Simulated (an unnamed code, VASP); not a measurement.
# One calculation of SrAg3, two programs

```
CELL_PARAMETERS angstrom
4.57232 0.00000 0.00000
0.00000 4.57232 0.00000
0.00000 0.00000 4.57232
ATOMIC_POSITIONS crystal
Sr 0.00000 0.00000 0.00000
Ag 0.00000 0.50000 0.50000
Ag 0.50000 0.00000 0.50000
Ag 0.50000 0.50000 0.00000
```

Alike in both runs: functional PBE; k mesh 10 × 10 × 10; occupations gaussian, width 0.1 eV; no spin polarisation.

The unnamed code relaxed the structure, and its values are those at the end. VASP's run is a single point on that final structure, the one shown.

```csv
,VASP,unnamed code
version,VASP 6.6.1,unnamed code
potentials or method,"VASP PAW PBE potentials, release 64 (Sr_sv, Ag)","scalar-relativistic, plane waves, PAW"
plane-wave cutoff (eV),520,420
valence electrons in the cell,43,67
```

|  | VASP | unnamed code | unnamed code less VASP |
| --- | --- | --- | --- |
| gap on the k mesh at the Fermi level (eV) | none | none | - |
| pressure (GPa) | 0.1 | 0.0 | -0.12 |

A gap of «none» marks a metal or a gap that the smearing closes. VASP's potentials hold 43 valence electrons a cell and the unnamed code's 67, so a difference there can come from the potentials and not from the codes.

Run times:

- unnamed code: 64 s of wall time on 1 thread of an Arm Neoverse V1, started by `dft run input.yaml --threads 1 --pin off --max-ram 2560MiB --backend cpu --events-out ev --progress --plain --runs-dir out`.

Each run was timed once on a shared host, so it is rough. The unnamed code's time covers its whole relaxation, of 5 steps. The unnamed code was a development build.
